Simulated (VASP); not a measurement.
Set up this calculation in VASP 6.6.1, as the native input.

```yaml
Task: single point
Functional: PBE
Potentials_or_basis: VASP PAW PBE potentials, release 64 (Co, Si)
Cutoff: 520 eV
k_mesh: 1 × 1 × 10
Occupations: gaussian, width 0.05 eV
Spin: no spin polarisation
Dipole_correction: no
Further_INCAR_settings: LREAL = Auto; ALGO = Normal; EDIFF = 1e-06; NBANDS = 66
```

The structure of CoSi2 lies in POSCAR:

```
CoSi2
1.0
   15.7000000000      0.0000000000      0.0000000000
    0.0000000000     16.0000000000      0.0000000000
    0.0000000000      0.0000000000      5.2265341409
Co Si
6 12
Direct
    0.5340621019      0.5334198486      0.0000000000
    0.5450814411      0.3728421366      0.5000000000
    0.5465545047      0.7023641216      0.5000000000
    0.3704110902      0.5442439566      0.5000000000
    0.7062415498      0.5456687076      0.5000000000
    0.3663845842      0.3688864647      0.0000000000
    0.2959375438      0.4583021810      0.7503287567
    0.6272759873      0.4627507849      0.7457023916
    0.6253949154      0.6230316380      0.7648832299
    0.6253949154      0.6230316380      0.2351167701
    0.2959375438      0.4583021810      0.2496712433
    0.6272759873      0.4627507849      0.2542976084
    0.4548263670      0.4556766737      0.2548368102
    0.4574767184      0.2997648466      0.2497393871
    0.4620469161      0.6248874778      0.2542953386
    0.4574767184      0.2997648466      0.7502606129
    0.4620469161      0.6248874778      0.7457046614
    0.4548263670      0.4556766737      0.7451631898
```

These files were run (other wordings do the same):

INCAR

```
SYSTEM = CoSi2
ALGO = Normal ; EDIFF = 1E-6
ENCUT = 520 ; GGA = PE
ISIF = 2 ; ISMEAR = 0
LASPH = .True. ; LCHARG = .False.
LREAL = Auto ; LWAVE = .False.
NBANDS = 66 ; NELM = 100
PREC = Accurate ; SIGMA = 0.05
```

KPOINTS

```
k-points
0
Gamma
  1 1 10
  0 0 0
```

Potentials or basis: VASP PAW PBE potentials, release 64 (Co, Si).

Launch:

```bash
$ cat potpaw_PBE.64/Co/POTCAR potpaw_PBE.64/Si/POTCAR > POTCAR
$ mpirun -np 1 vasp_std > vasp.out
```

It gave:

The largest force is 0.055 eV/Å and the band gap on the k mesh is zero (bands 51 and 52 overlap by 0.35 eV).

Run time: 25 min on 1 thread of Intel(R) Xeon(R) Platinum 8488C (Sapphire Rapids), on a shared host, peak memory 1.1 GiB.
